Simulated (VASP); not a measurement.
# Pt (Cmcm) in VASP: single point with PBEsol

Aim: the single point of Pt with PBEsol.

Program: VASP 6.6.1. These are calculated values, not measurements. Logs are shortened: lines on timing, memory, paths and dates and some standing lists are left out, and cuts for length are marked.

## 1. The cell of the first run

It takes space group Cmcm (No. 63, orthorhombic). The conventional cell has a = 2.834 Å, b = 4.531 Å, c = 4.707 Å, α = 90.00°, β = 90.00°, γ = 90.00°. Pt (site symmetry m2m) has 12 Pt at 2.67 to 2.85 Å within 3.5 Å.

## 2. Single point, PBEsol (strain +0.0400 x Voigt [1, -1, 0, 0, 0, 0])

Contents of INCAR:

```
PREC     = Accurate       # precision mode
ENCUT    = 520            # plane-wave cutoff, eV
EDIFF    = 1E-7           # SCF threshold, eV
ISMEAR   = 0              # smearing method
SIGMA    = 0.15           # smearing width, eV
LREAL    = False          # projectors in reciprocal space
LASPH    = True           # aspherical terms in the spheres
NELM     = 60             # most SCF steps
ALGO     = Fast           # electronic algorithm
ISIF     = 2              # what is computed and relaxed
LWAVE    = False          # write WAVECAR
LCHARG   = False          # write CHGCAR
GGA      = PS             # functional
NBANDS   = 17             # bands
```

Contents of KPOINTS:

```
regular mesh
0
Gamma
  24 24 14
```

Contents of POSCAR:

```
Pt
1.0
    2.8341764045      0.0000000000      0.0000000000
   -1.4170882022      2.2656634755      0.0000000000
    0.0000000000      0.0000000000      4.7068056347
Pt
2
Direct
    0.6666666667      0.3333333333      0.7500000000
    0.3333333333      0.6666666667      0.2500000000
```

Potentials or basis: VASP PAW PBE potentials, release 64 (Pt).

Started as:

```console
> cat potpaw_PBE.64/Pt/POTCAR > POTCAR
> mpirun -np 1 vasp_std > vasp.out
```

OUTCAR:

```text
PREC = Accurate
   ENCUT = 520
   EDIFF = 1E-7
   ISMEAR = 0
   LREAL = False
   LASPH = True
   NELM = 60
   ISIF = 2
   GGA = PS

 ion  position               nearest neighbor table
   1  0.667  0.333  0.750-   2 2.80   2 2.80   2 2.85   2 2.85   2 2.85   2 2.85
   2  0.333  0.667  0.250-   1 2.80   1 2.80   1 2.85   1 2.85   1 2.85   1 2.85

  Warning from LATTYP: Monoclinic adjustment (A1->A3, A2->A1, A3->A2)!
  LATTYP: Found a base centered orthorhombic cell.
 ALAT       =     2.8341764045
 B/A-ratio  =     1.5988161301
 C/A-ratio  =     1.6607313600

  Lattice vectors:

 A1 = (   1.4170882022,  -2.2656634755,   0.0000000000)
 A2 = (   1.4170882023,   2.2656634755,   0.0000000000)
 A3 = (   0.0000000000,   0.0000000000,   4.7068056347)

Analysis of symmetry for initial positions (statically):
=====================================================================
 Subroutine PRICEL returns:
 Original cell was already a primitive cell.

 Routine SETGRP: Setting up the symmetry group for a
 base centered orthorhombic supercell.

 Subroutine GETGRP returns: Found  8 space group operations
 (whereof  4 operations were pure point group operations)
 out of a pool of  8 trial point group operations.

The static configuration has the point symmetry C_2h.
 The point group associated with its full space group is D_2h.

Analysis of symmetry for dynamics (positions and initial velocities):
=====================================================================
 Subroutine PRICEL returns:
 Original cell was already a primitive cell.

 Routine SETGRP: Setting up the symmetry group for a
 base centered orthorhombic supercell.

 Subroutine GETGRP returns: Found  8 space group operations
 (whereof  4 operations were pure point group operations)
 out of a pool of  8 trial point group operations.

The dynamic configuration has the point symmetry C_2h.
 The point group associated with its full space group is D_2h.

 Subroutine INISYM returns: Found  8 space group operations
 (whereof  4 operations are pure point group operations),
 and found     1 'primitive' translations

----------------------------------------------------------------------------------------

                                     Primitive cell

  volume of cell :      30.2238

  direct lattice vectors                    reciprocal lattice vectors
     2.834176404  0.000000000  0.000000000     0.352836188  0.220685907  0.000000000
    -1.417088202  2.265663475  0.000000000     0.000000000  0.441371815  0.000000000
     0.000000000  0.000000000  4.706805635     0.000000000  0.000000000  0.212458316

  length of vectors
     2.834176404  2.672334178  4.706805635     0.416167809  0.441371815  0.212458316

  position of ions in fractional coordinates (direct lattice)
     0.666666667  0.333333333  0.750000000
     0.333333333  0.666666667  0.250000000

  ion indices of the primitive-cell ions
   primitive index   ion index
                 1           1
                 2           2

----------------------------------------------------------------------------------------

 KPOINTS: regular mesh

Automatic generation of k-mesh.
 Grid dimensions read from file:
 generate k-points for:   24   24   14

 Generating k-lattice:

  Cartesian coordinates                     Fractional coordinates (reciprocal lattice)
     0.014701508  0.009195246  0.000000000     0.041666667  0.000000000  0.000000000
     0.000000000  0.018390492  0.000000000     0.000000000  0.041666667  0.000000000
     0.000000000  0.000000000  0.015175594     0.000000000  0.000000000  0.071428571

  Length of vectors
     0.017340325  0.018390492  0.015175594

  Shift w.r.t. Gamma in fractional coordinates (k-lattice)
     0.000000000  0.000000000  0.000000000

 Subroutine IBZKPT returns following result:
 ===========================================

 Found   1256 irreducible k-points:

 Following reciprocal coordinates:
            Coordinates               Weight
  0.000000  0.000000  0.000000      1.000000
  0.041667 -0.000000  0.000000      4.000000
  0.083333 -0.000000  0.000000      4.000000
  0.125000 -0.000000  0.000000      4.000000
  0.166667  0.000000  0.000000      4.000000
  0.208333 -0.000000  0.000000      4.000000
[... 16 lines left out ...]
  0.375000  0.041667  0.000000      4.000000
  0.416667  0.041667  0.000000      4.000000
 [... further k-points ...]
   k-points           NKPTS =   1256   k-points in BZ     NKDIM =   1256   number of bands    NBANDS=     17
   number of dos      NEDOS =    301   number of ions     NIONS =      2
   total plane-waves  NPLWV =  17280
   dimension x,y,z NGX =    24 NGY =   20 NGZ =   36
   dimension x,y,z NGXF=    48 NGYF=   40 NGZF=   72
   ions per type =               2
   NGX,Y,Z   is equivalent  to a cutoff of  14.08, 12.44, 12.72 a.u.
   NGXF,Y,Z  is equivalent  to a cutoff of  28.16, 24.88, 25.43 a.u.
 SYSTEM =  unknown system
   PREC   = accura    normal or accurate (medium, high low for compatibility)
   ISTART =      0    job   : 0-new  1-cont  2-samecut
   ICHARG =      2    charge: 1-file 2-atom 10-const
   ISPIN  =      1    spin polarized calculation?
   LNONCOLLINEAR =      F non collinear calculations
   LSORBIT =      F    spin-orbit coupling
   LASPH  =      T    aspherical Exc in radial PAW
   ENCUT  =  520.0 eV  38.22 Ry    6.18 a.u.   5.27  4.97  8.75*2*pi/ulx,y,z
   NELM   =     60;   NELMIN=  2; NELMDL= -5     # of ELM steps
   EDIFF  = 0.1E-06   stopping-criterion for ELM
   LREAL  =      F    real-space projection
   EDIFFG = 0.1E-05   stopping-criterion for IOM
   NSW    =      0    number of steps for IOM
   IBRION =     -1    ionic relax: 0-MD 1-quasi-New 2-CG
   NFREE  =      0    steps in history (QN), initial steepest desc. (CG)
   ISIF   =      2    stress and relaxation
   ISYM   =      2    0-nonsym 1-usesym 2-fastsym
   POTIM  = 0.5000    time-step for ionic-motion
   TEBEG  =    0.0;   TEEND  =   0.0 temperature during run
   PSTRESS=    0.0 pullay stress
   NELECT =      20.0000    total number of electrons
   NUPDOWN=      -1.0000    fix difference up-down
   EMIN   =  10.00;   EMAX   =-10.00  energy-range for DOS
   EFERMI =   0.00;   METHOD = LEGACY
   ISMEAR =     0;   SIGMA  =   0.15  broadening in eV -4-tet -1-fermi 0-gaus
   EFERMI_NEDOS =   21; number of points for ismear=-14 and -15
   IALGO  =     68    algorithm
   IMIX   =      4    mixing-type and parameters
     AMIX     =   0.40;   BMIX     =  1.00
     AMIX_MAG =   1.60;   BMIX_MAG =  1.00
  volume/ion in A,a.u.               =      15.11       101.98
  Fermi-wavevector in a.u.,A,eV,Ry     =   1.426599  2.695882 27.690377  2.035185
  Thomas-Fermi vector in A             =   2.546859
   LORBIT       =      0    0 simple, 1 ext, 2 COOP (PROOUT), +10 PAW based schemes
   GGA     = PS    functional components
   LHFCALC =     F    Hartree Fock is set to
   AEXX    =    0.0000 exact exchange contribution
   IVDW    =     0    specifies the selected vdW correction
   LEPSILON=     F    determine dielectric tensor
   LRPA    =     F    only Hartree local field effects (RPA)
 non-spin polarized calculation
 RMM-DIIS sequential band-by-band and
 Gauss-broadening in eV      SIGMA  =   0.15
  energy-cutoff  :      520.00
  volume of cell :       30.22
 maximum number of plane-waves:       840
 NGX is ok and might be reduce to    24

 number of electron      20.0000001 magnetization

 Free energy of the ion-electron system (eV)
  ---------------------------------------------------
  ext. energy  EPLUGINS =         0.00000000
  ---------------------------------------------------
  free energy    TOTEN  =       -13.75370680 eV

  energy without entropy =      -13.71153754  energy(sigma->0) =      -13.73262217

 E-fermi :  11.0129     XC(G=0): -13.6076

 val. band max:       11.0129407255   @ k =   0.0000   0.0417   0.2143
 cond. band min:      11.0137976340   @ k =   0.3750  -0.0000   0.2857
 fundamental gap:      0.0008569086
 Fermi energy:        11.0129489515

 k-point     1 :       0.0000    0.0000    0.0000
  band No.  band energies     occupation
      1       0.7819      2.00000
      2       3.5034      2.00000
      3       6.6349      2.00000
      4       6.7889      2.00000
      5       7.0796      2.00000
      6       8.1329      2.00000
[... 9 lines left out ...]
     16      28.3315      0.00000
     17      31.5837      0.00000

 k-point     2 :       0.0417   -0.0000    0.0000
  band No.  band energies     occupation
      1       0.8449      2.00000
      2       3.5612      2.00000
      3       6.5828      2.00000
      4       6.8616      2.00000
      5       7.0817      2.00000
      6       8.1525      2.00000
[... 9 lines left out ...]
     16      28.4078      0.00000
     17      31.2386      0.00000

 k-point     3 :       0.0833   -0.0000    0.0000
  band No.  band energies     occupation
      1       1.0313      2.00000
      2       3.7282      2.00000
      3       6.4952      2.00000
      4       6.9682      2.00000
      5       7.1231      2.00000
      6       8.2208      2.00000
[... 9 lines left out ...]
     16      28.5615      0.00000
     17      30.5168      0.00000

 k-point     4 :       0.1250   -0.0000    0.0000
  band No.  band energies     occupation
      1       1.3325      2.00000
      2       3.9824      2.00000
      3       6.4022      2.00000
      4       6.9567      2.00000
      5       7.3188      2.00000
      6       8.0306      2.00000
[... 9 lines left out ...]
     16      28.5380      0.00000
     17      30.1692      0.00000
[... 343 lines left out ...]
      1       3.8563      2.00000
      2       4.4952      2.00000
      3       5.4067      2.00000
      4       6.8513      2.00000
      5       7.4490      2.00000
      6       7.4584      2.00000
[... 9 lines left out ...]
     16      25.3792      0.00000
     17      25.6011      0.00000

 k-point    23 :       0.3750    0.0417    0.0000
  band No.  band energies     occupation
      1       4.0639      2.00000
      2       4.3770      2.00000
      3       5.1742      2.00000
      4       7.1212      2.00000
      5       7.3286      2.00000
      6       7.7458      2.00000
[... 9 lines left out ...]
     16      24.6251      0.00000
     17      25.0875      0.00000

 k-point    24 :       0.4167    0.0417    0.0000
  band No.  band energies     occupation
      1       4.1585      2.00000
      2       4.2932      2.00000
      3       5.0210      2.00000
      4       7.2575      2.00000
      5       7.4205      2.00000
      6       7.9234      2.00000
[... 9 lines left out ...]
     16      24.1032      0.00000
     17      24.6854      0.00000

 [... further k-points ...]
[... 5 lines left out ...]
  --------------------------------------------------------------------------------------
  -------------------------------------------------------------------------------------
  Total       -0.8475851      2.1242532     -0.3820916      0.0000000      0.0000000      0.0000000
  in kB      -44.9309250    112.6077615    -20.2548724      0.0000000      0.0000000      0.0000000
  external PRESSURE =      15.8073214 kB  Pullay stress =       0.0000000 kB

 VOLUME and BASIS-vectors are now :
 -----------------------------------------------------------------------------
  energy-cutoff  :      520.00
  volume of cell :       30.22
      direct lattice vectors                 reciprocal lattice vectors
     2.834176404  0.000000000  0.000000000     0.352836188  0.220685907  0.000000000
    -1.417088202  2.265663475  0.000000000     0.000000000  0.441371815  0.000000000
     0.000000000  0.000000000  4.706805635     0.000000000  0.000000000  0.212458316

 POSITION                                       TOTAL-FORCE (eV/Angst)
 -----------------------------------------------------------------------------------
      1.41709      0.75522      3.53010         0.000000      0.073699      0.000000
     -0.00000      1.51044      1.17670        -0.000000     -0.073699      0.000000
 -----------------------------------------------------------------------------------
    total drift:                               -0.000000      0.000000     -0.000000

  FREE ENERGIE OF THE ION-ELECTRON SYSTEM (eV)
  ---------------------------------------------------
  free  energy   TOTEN  =       -13.7537067951 eV

  energy  without entropy=      -13.7115375360  energy(sigma->0) =      -13.73262217
```

It took 4.6 min on 1 thread of AMD EPYC 9R45 (Zen 5), shared host; peak memory 0.56 GiB.

What came out:

```
Free energy            : -13.7537 eV
Pressure               : 1.6 GPa
Largest force          : 0.074 eV/Å
Band gap on the k mesh : zero (bands 10 and 11 overlap by 1.64 eV)
```

Forces on the atoms (eV/Å):
```
Pt   0.000  0.074  0.000
Pt   0.000 -0.074  0.000
```

Levels at points of the mesh, in eV from the Fermi level:
```
           k point  band 6  band 7  band 8  band 9  band 10  band 11  band 12  band 13  band 14  band 15
(0.00, 0.00, 0.00)   -2.88   -2.52   -2.06   -1.83    -0.95    -0.34    -0.10     5.00    14.98    15.74
(0.50, 0.00, 0.00)   -2.98   -2.94    0.12    0.14     0.34     2.28     3.73     7.18     8.80     9.66
(0.00, 0.50, 0.00)   -2.67   -2.65   -0.13    0.57     0.79     2.65     4.42     8.23     9.53    10.56
(0.00, 0.00, 0.50)   -4.27   -2.95   -2.95   -0.97    -0.97    -0.67    -0.67    12.28    12.28    15.49
(0.50, 0.00, 0.50)   -1.73   -1.06   -1.06    0.27     0.27     1.54     1.54     6.46     6.46    14.13
(0.00, 0.50, 0.50)   -2.33   -0.81   -0.81    0.69     0.69     2.07     2.07     7.57     7.57    14.53
```

Caveat: the cell differs from its parent crystal (strain +0.0400 x Voigt [1, -1, 0, 0, 0, 0]); the stress differs along the axes, from -4 to 11 GPa; the PAW data sets were made with another functional, which shifts forces and pressure a little; spin-orbit coupling is left out, which moves the levels of the heavy elements.
